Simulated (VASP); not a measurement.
# Ti3N5 in VASP: a series of runs

Runs on Ti3N5. Level: PBE. Tasks: single point.

Everything below comes from runs of VASP 6.6.1. Logs are shortened: lines on timing, memory, paths and dates and some standing lists are left out, and cuts for length are marked.

## 1. The cell of the first run

The cell holds a slab with vacuum, 8 atoms: a = 3.003 Å, b = 3.003 Å, c = 24.123 Å, α = 90.00°, β = 90.00°, γ = 120.00°.

## 2. Single point, PBE, collinear spin

The input, INCAR:

```
SYSTEM = Ti3N5
PREC = Accurate ; ENCUT = 520
EDIFF = 1E-7 ; ISMEAR = 0
SIGMA = 0.1 ; LREAL = .FALSE.
LASPH = .TRUE. ; NELM = 150
ALGO = Normal ; ISIF = 2
LWAVE = .FALSE. ; LCHARG = .TRUE.
ISPIN = 2 ; MAGMOM = 0 0 0 0 3 0 0 0
LORBIT = 11 ; LMAXMIX = 4
LDIPOL = .TRUE. ; IDIPOL = 3
DIPOL = 0.5 0.5 0.341 ; GGA = PE
LELF = .TRUE. ; LVHAR = .TRUE.
LVACPOTAV = .TRUE. ; NBANDS = 44
```

The input, KPOINTS:

```
regular mesh
0
G
  9 9 1
  0 0 0
```

The input, POSCAR:

```
Ti3N5
1.0
    3.0028555063      0.0000000000      0.0000000000
   -1.5014277532      2.6005491524      0.0000000000
    0.0000000000      0.0000000000     24.1233847547
N Ti
5 3
Direct
    0.3333333333      0.6666666667      0.1658142106
    0.0000000000      0.0000000000      0.2674509120
    0.6666666667      0.3333333333      0.3654788005
    0.3333333333      0.6666666667      0.4611038156
    0.4444444444      0.5555555556      0.5025573682
    0.6666666667      0.3333333333      0.2166325614
    0.3333333333      0.6666666667      0.3190139885
    0.0000000000      0.0000000000      0.4290633808
```

Potentials or basis: VASP PAW PBE potentials, release 64 (N, Ti_sv).

Launch:

```
> cat potpaw_PBE.64/N/POTCAR potpaw_PBE.64/Ti_sv/POTCAR > POTCAR
> mpirun -np 1 vasp_std > vasp.out
```

OUTCAR:

```text
SYSTEM = Ti3N5
   PREC = Accurate
   ENCUT = 520
   EDIFF = 1E-7
   ISMEAR = 0
   LREAL = .FALSE.
   LASPH = .TRUE.
   NELM = 150
   ISIF = 2
   ISPIN = 2
   LORBIT = 11
   GGA = PE

 ion  position               nearest neighbor table
   1  0.333  0.667  0.166-   6 2.12   6 2.12   6 2.12
   2  0.000  0.000  0.267-   6 2.12   6 2.12   6 2.12   7 2.13   7 2.13   7 2.13
   3  0.667  0.333  0.365-   7 2.06   7 2.06   7 2.06   8 2.31   8 2.31   8 2.31
   4  0.333  0.667  0.461-   5 1.15   8 1.90   8 1.90   8 1.90
   5  0.444  0.556  0.503-   4 1.15   8 2.34   8 2.34
   6  0.667  0.333  0.217-   2 2.12   2 2.12   2 2.12   1 2.12   1 2.12   1 2.12
   7  0.333  0.667  0.319-   3 2.06   3 2.06   3 2.06   2 2.13   2 2.13   2 2.13
   8  0.000  0.000  0.429-   4 1.90   4 1.90   4 1.90   3 2.31   3 2.31   3 2.31   5 2.34   5 2.34

  LATTYP: Found a hexagonal cell.
 ALAT       =     3.0028555063
 C/A-ratio  =     8.0334816990

  Lattice vectors:

 A1 = (   3.0028555063,   0.0000000000,   0.0000000000)
 A2 = (  -1.5014277532,   2.6005491524,   0.0000000000)
 A3 = (   0.0000000000,   0.0000000000,  24.1233847547)

Analysis of symmetry for initial positions (statically):
=====================================================================
 Subroutine PRICEL returns:
 Original cell was already a primitive cell.

 Routine SETGRP: Setting up the symmetry group for a
 hexagonal supercell.

 Subroutine GETGRP returns: Found  2 space group operations
 (whereof  2 operations were pure point group operations)
 out of a pool of 24 trial point group operations.

The static configuration has the point symmetry C_1h.

Analysis of symmetry for dynamics (positions and initial velocities):
=====================================================================
 Subroutine PRICEL returns:
 Original cell was already a primitive cell.

 Routine SETGRP: Setting up the symmetry group for a
 hexagonal supercell.

 Subroutine GETGRP returns: Found  2 space group operations
 (whereof  2 operations were pure point group operations)
 out of a pool of 24 trial point group operations.

The dynamic configuration has the point symmetry C_1h.

Analysis of structural, dynamic, and magnetic symmetry:
=====================================================================
 Subroutine PRICEL returns:
 Original cell was already a primitive cell.

 Routine SETGRP: Setting up the symmetry group for a
 hexagonal supercell.

 Subroutine GETGRP returns: Found  2 space group operations
 (whereof  2 operations were pure point group operations)
 out of a pool of 24 trial point group operations.

The overall configuration has the point symmetry C_1h.

 Subroutine INISYM returns: Found  2 space group operations
 (whereof  2 operations are pure point group operations),
 and found     1 'primitive' translations

----------------------------------------------------------------------------------------

                                     Primitive cell

  volume of cell :     188.3813

  direct lattice vectors                    reciprocal lattice vectors
     3.002855506  0.000000000  0.000000000     0.333016357  0.192267083  0.000000000
    -1.501427753  2.600549152  0.000000000     0.000000000  0.384534166  0.000000000
     0.000000000  0.000000000 24.123384755     0.000000000  0.000000000  0.041453553

  length of vectors
     3.002855506  3.002855506 24.123384755     0.384534166  0.384534166  0.041453553

  position of ions in fractional coordinates (direct lattice)
     0.333333333  0.666666667  0.165814211
     0.000000000  0.000000000  0.267450912
     0.666666667  0.333333333  0.365478800
     0.333333333  0.666666667  0.461103816
     0.444444444  0.555555556  0.502557368
     0.666666667  0.333333333  0.216632561
     0.333333333  0.666666667  0.319013988
     0.000000000  0.000000000  0.429063381

  ion indices of the primitive-cell ions
   primitive index   ion index
                 1           1
                 2           2
                 3           3
                 4           4
                 5           5
                 6           6
                 7           7
                 8           8

----------------------------------------------------------------------------------------

 KPOINTS: regular mesh

Automatic generation of k-mesh.
 Grid dimensions read from file:
 generate k-points for:    9    9    1

 Generating k-lattice:

  Cartesian coordinates                     Fractional coordinates (reciprocal lattice)
     0.037001817  0.021363009  0.000000000     0.111111111 -0.000000000  0.000000000
     0.000000000  0.042726018  0.000000000     0.000000000  0.111111111  0.000000000
     0.000000000  0.000000000  0.041453553     0.000000000  0.000000000  1.000000000

  Length of vectors
     0.042726018  0.042726018  0.041453553

  Shift w.r.t. Gamma in fractional coordinates (k-lattice)
     0.000000000  0.000000000  0.000000000

 Subroutine IBZKPT returns following result:
 ===========================================

 Found     25 irreducible k-points:

 Following reciprocal coordinates:
            Coordinates               Weight
  0.000000  0.000000  0.000000      1.000000
  0.111111 -0.000000  0.000000      4.000000
 -0.111111  0.111111  0.000000      2.000000
  0.222222  0.000000  0.000000      4.000000
 -0.222222  0.222222  0.000000      2.000000
  0.333333 -0.000000  0.000000      4.000000
[... 16 lines left out ...]
 -0.222222 -0.444444  0.000000      4.000000
  0.444444  0.333333  0.000000      4.000000
   k-points           NKPTS =     25   k-points in BZ     NKDIM =     25   number of bands    NBANDS=     44
   number of dos      NEDOS =    301   number of ions     NIONS =      8
   total plane-waves  NPLWV = 103680
   dimension x,y,z NGX =    24 NGY =   24 NGZ =  180
   dimension x,y,z NGXF=    48 NGYF=   48 NGZF=  360
   ions per type =               5   3
   NGX,Y,Z   is equivalent  to a cutoff of  13.29, 13.29, 12.40 a.u.
   NGXF,Y,Z  is equivalent  to a cutoff of  26.57, 26.57, 24.81 a.u.
 SYSTEM =  Ti3N5
   PREC   = accura    normal or accurate (medium, high low for compatibility)
   ISTART =      0    job   : 0-new  1-cont  2-samecut
   ICHARG =      2    charge: 1-file 2-atom 10-const
   ISPIN  =      2    spin polarized calculation?
   LNONCOLLINEAR =      F non collinear calculations
   LSORBIT =      F    spin-orbit coupling
   LASPH  =      T    aspherical Exc in radial PAW
   ENCUT  =  520.0 eV  38.22 Ry    6.18 a.u.   5.58  5.58 44.85*2*pi/ulx,y,z
   NELM   =    150;   NELMIN=  2; NELMDL= -5     # of ELM steps
   EDIFF  = 0.1E-06   stopping-criterion for ELM
   LREAL  =      F    real-space projection
   EDIFFG = 0.1E-05   stopping-criterion for IOM
   NSW    =      0    number of steps for IOM
   IBRION =     -1    ionic relax: 0-MD 1-quasi-New 2-CG
   NFREE  =      0    steps in history (QN), initial steepest desc. (CG)
   ISIF   =      2    stress and relaxation
   ISYM   =      2    0-nonsym 1-usesym 2-fastsym
   POTIM  = 0.5000    time-step for ionic-motion
   TEBEG  =    0.0;   TEEND  =   0.0 temperature during run
   PSTRESS=    0.0 pullay stress
   NELECT =      61.0000    total number of electrons
   NUPDOWN=      -1.0000    fix difference up-down
   EMIN   =  10.00;   EMAX   =-10.00  energy-range for DOS
   EFERMI =   0.00;   METHOD = LEGACY
   ISMEAR =     0;   SIGMA  =   0.10  broadening in eV -4-tet -1-fermi 0-gaus
   EFERMI_NEDOS =   21; number of points for ismear=-14 and -15
   IALGO  =     38    algorithm
   IMIX   =      4    mixing-type and parameters
     AMIX     =   0.40;   BMIX     =  1.00
     AMIX_MAG =   1.60;   BMIX_MAG =  1.00
  volume/ion in A,a.u.               =      23.55       158.91
  Fermi-wavevector in a.u.,A,eV,Ry     =   1.124188  2.124407 17.195018  1.263798
  Thomas-Fermi vector in A             =   2.260858
   LORBIT       =     11    0 simple, 1 ext, 2 COOP (PROOUT), +10 PAW based schemes
   GGA     = PE    functional components
   LHFCALC =     F    Hartree Fock is set to
   AEXX    =    0.0000 exact exchange contribution
   IVDW    =     0    specifies the selected vdW correction
   LEPSILON=     F    determine dielectric tensor
   LRPA    =     F    only Hartree local field effects (RPA)
 spin polarized calculation
 Gauss-broadening in eV      SIGMA  =   0.10
  energy-cutoff  :      520.00
  volume of cell :      188.38
 maximum number of plane-waves:      5137
   NGX = 11   NGY = 11   NGZ = 89

 dipolmoment           0.000000      0.000000      0.859228 electrons x Angstroem

 number of electron      61.0000012 magnetization      -0.0000015

 number of electron      61.0000012 magnetization       0.0000005

 dipolmoment           0.000000      0.000000     -0.078287 electrons x Angstroem

 Free energy of the ion-electron system (eV)
  ---------------------------------------------------
  ext. energy  EPLUGINS =         0.00000000
  ---------------------------------------------------
  free energy    TOTEN  =       -69.73012353 eV

  energy without entropy =      -69.71514018  energy(sigma->0) =      -69.72263185

 E-fermi :  -0.6853     XC(G=0):  -5.5417

 val. band max:       -0.6932118341   @ k =   0.4444   0.0000   0.0000
 cond. band min:      -0.6652580214   @ k =   0.0000   0.0000   0.0000
 fundamental gap:      0.0279538127
 Fermi energy:        -0.6852567615

 spin component 1

 k-point     1 :       0.0000    0.0000    0.0000
  band No.  band energies     occupation
      1     -58.6004      1.00000
      2     -58.1539      1.00000
      3     -57.3018      1.00000
      4     -34.9599      1.00000
      5     -34.6548      1.00000
      6     -34.6356      1.00000
[... 34 lines left out ...]
     41       2.6543      0.00000
     42       2.9197      0.00000
[... 994 lines left out ...]
      2     -58.0749      1.00000
      3     -57.2365      1.00000
      4     -35.0605      1.00000
      5     -34.9047      1.00000
      6     -34.8565      1.00000
[... 34 lines left out ...]
     41       2.9146      0.00000
     42       3.4423      0.00000

 [... further k-points ...]

 spin component 2

 k-point     1 :       0.0000    0.0000    0.0000
  band No.  band energies     occupation
      1     -58.6004      1.00000
      2     -58.1539      1.00000
      3     -57.3018      1.00000
      4     -34.9599      1.00000
      5     -34.6548      1.00000
      6     -34.6356      1.00000
[... 34 lines left out ...]
     41       2.6543      0.00000
     42       2.9197      0.00000
[... 994 lines left out ...]
      2     -58.0749      1.00000
      3     -57.2365      1.00000
      4     -35.0605      1.00000
      5     -34.9047      1.00000
      6     -34.8565      1.00000
[... 34 lines left out ...]
     41       2.9146      0.00000
     42       3.4423      0.00000

 [... further k-points ...]

 [bands above 42 left out]

------------------------ aborting loop because EDIFF is reached ----------------------------------------

  FORCE on cell =-STRESS in cart. coord.  units (eV):
  Direction    XX          YY          ZZ          XY          YZ          ZX
  --------------------------------------------------------------------------------------
  -------------------------------------------------------------------------------------
  Total        8.9347960      7.3042764      3.1168995     -1.4120714     -2.1870111      3.7880131
  in kB       75.9901812     62.1226592     26.5091402    -12.0096263    -18.6004660     32.2169414
  external PRESSURE =      54.8739935 kB  Pullay stress =       0.0000000 kB

 VOLUME and BASIS-vectors are now :
 -----------------------------------------------------------------------------
  energy-cutoff  :      520.00
  volume of cell :      188.38
      direct lattice vectors                 reciprocal lattice vectors
     3.002855506  0.000000000  0.000000000     0.333016357  0.192267083  0.000000000
    -1.501427753  2.600549152  0.000000000     0.000000000  0.384534166  0.000000000
     0.000000000  0.000000000 24.123384755     0.000000000  0.000000000  0.041453553

 POSITION                                       TOTAL-FORCE (eV/Angst)
 -----------------------------------------------------------------------------------
     -0.00000      1.73370      4.00000        -0.004563      0.002635      4.372306
      0.00000      0.00000      6.45182         0.026607     -0.015361      1.269302
      1.50143      0.86685      8.81659        -0.114107      0.065880      1.078832
     -0.00000      1.73370     11.12338        -4.740125      2.736712     -1.878630
      0.50048      1.44475     12.12338         3.972303     -2.293410      5.508774
      1.50143      0.86685      5.22591         0.021758     -0.012562     -5.712019
     -0.00000      1.73370      7.69570        -0.160281      0.092538     -0.001996
      0.00000      0.00000     10.35046         0.998408     -0.576431     -4.636568
 -----------------------------------------------------------------------------------
    total drift:                                0.000060     -0.000035     -0.000094

  FREE ENERGIE OF THE ION-ELECTRON SYSTEM (eV)
  ---------------------------------------------------
  free  energy   TOTEN  =       -69.7301235257 eV

  energy  without entropy=      -69.7151401835  energy(sigma->0) =      -69.72263185

 vacuum level on the upper side and lower side of the slab         5.553         7.367

 total charge

# of ion       s       p       d       tot
------------------------------------------
    1        1.310   2.200   0.000   3.511
    2        1.253   2.497   0.000   3.750
    3        1.247   2.474   0.000   3.722
    4        1.324   2.779   0.000   4.102
    5        1.349   2.480   0.000   3.830
    6        2.193   6.225   1.893  10.311
    7        2.196   6.251   1.915  10.361
    8        2.188   6.239   2.173  10.600
--------------------------------------------------
tot         13.060  31.145   5.981  50.186

 magnetization (x)

# of ion       s       p       d       tot
------------------------------------------
    1       -0.000  -0.000   0.000  -0.000
    2       -0.000  -0.000   0.000  -0.000
    3        0.000   0.000   0.000   0.000
    4       -0.000   0.000   0.000   0.000
    5       -0.000  -0.000   0.000  -0.000
    6        0.000   0.000   0.000   0.000
    7       -0.000  -0.000  -0.000  -0.000
    8       -0.000  -0.000  -0.000  -0.000
--------------------------------------------------
tot          0.000  -0.000   0.000  -0.000
```

Wall time 20 min (1 thread of Intel Xeon Platinum 8488C (Sapphire Rapids), shared host); peak memory 0.58 GiB.

Results:

```
Free energy                                           : -69.7301 eV
Largest force                                         : 7.168 eV/Å
Net moment                                            : 0.00 μB per cell
Valence electrons inside the program's atomic spheres : N 3.51, 3.75, 3.72, 4.10, 3.83; Ti 10.31, 10.36, 10.60
```

Forces in eV/Å, atoms in the order of the input:
```
N   -0.005  0.003  4.372
N    0.027 -0.015  1.269
N   -0.114  0.066  1.079
N   -4.740  2.737 -1.879
N    3.972 -2.293  5.509
Ti   0.022 -0.013 -5.712
Ti  -0.160  0.093 -0.002
Ti   0.998 -0.576 -4.637
```

Caveat: the standard files for N, O and F lose accuracy on very short bonds.

(Continued in part 2 of 3.)
